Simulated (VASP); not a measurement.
Write the native input for VASP 6.6.1 that does the following.

| Item | Value |
| --- | --- |
| Task | single point |
| Functional | LDA |
| Potentials or basis | VASP PAW LDA potentials, release 64 (Sn_d, O) |
| Cutoff | 520 eV |
| k mesh | 12 × 12 × 12 |
| Occupations | gaussian, width 0.05 eV |
| Spin | no spin polarisation |
| Dipole correction | no |
| Further INCAR settings | ALGO = Normal; EDIFF = 1e-06; NBANDS = 20 |

The structure of SnO2 lies in POSCAR:

```
SnO2
1.0
    1.6039156916      0.9352813679      4.0813809037
   -1.6039156916      0.9352813679      4.0813809037
    0.0000000000     -1.8705627357      4.0813809037
Sn O
1 2
Direct
    0.5000000000      0.5000000000      0.5000000000
    0.2451905456      0.2451905456      0.2451905456
    0.7548094544      0.7548094544      0.7548094544
```

This cell differs from its parent crystal: strain +0.0100 x Voigt [0, 1, 0, 0, 0, 0].

The input as run:

INCAR

```
ALGO = Normal
EDIFF = 1E-6
ENCUT = 520
ISIF = 2
ISMEAR = 0
LASPH = True
LCHARG = False
LREAL = False
LWAVE = False
NBANDS = 20
NELM = 60
PREC = Accurate
SIGMA = 0.05
```

KPOINTS

```
k-points
0
Gamma
  12 12 12
```

Potentials or basis: VASP PAW LDA potentials, release 64 (Sn_d, O).

Command:

```console
$ cat potpaw_LDA.64/Sn_d/POTCAR potpaw_LDA.64/O/POTCAR > POTCAR
$ mpirun -np 1 vasp_std > vasp.out
```

Results of the run:

* Pressure: -1.3 GPa
* Largest force: 0.039 eV/Å
* Band gap on the k mesh: 1.44 eV

Caveat: the cell differs from its parent crystal (strain +0.0100 x Voigt [0, 1, 0, 0, 0, 0]); spin-orbit coupling is left out, which moves the levels of the heavy elements.

Run time: 12 min on 1 thread of Intel Xeon 8259CL, on a shared host, peak memory 0.42 GiB.
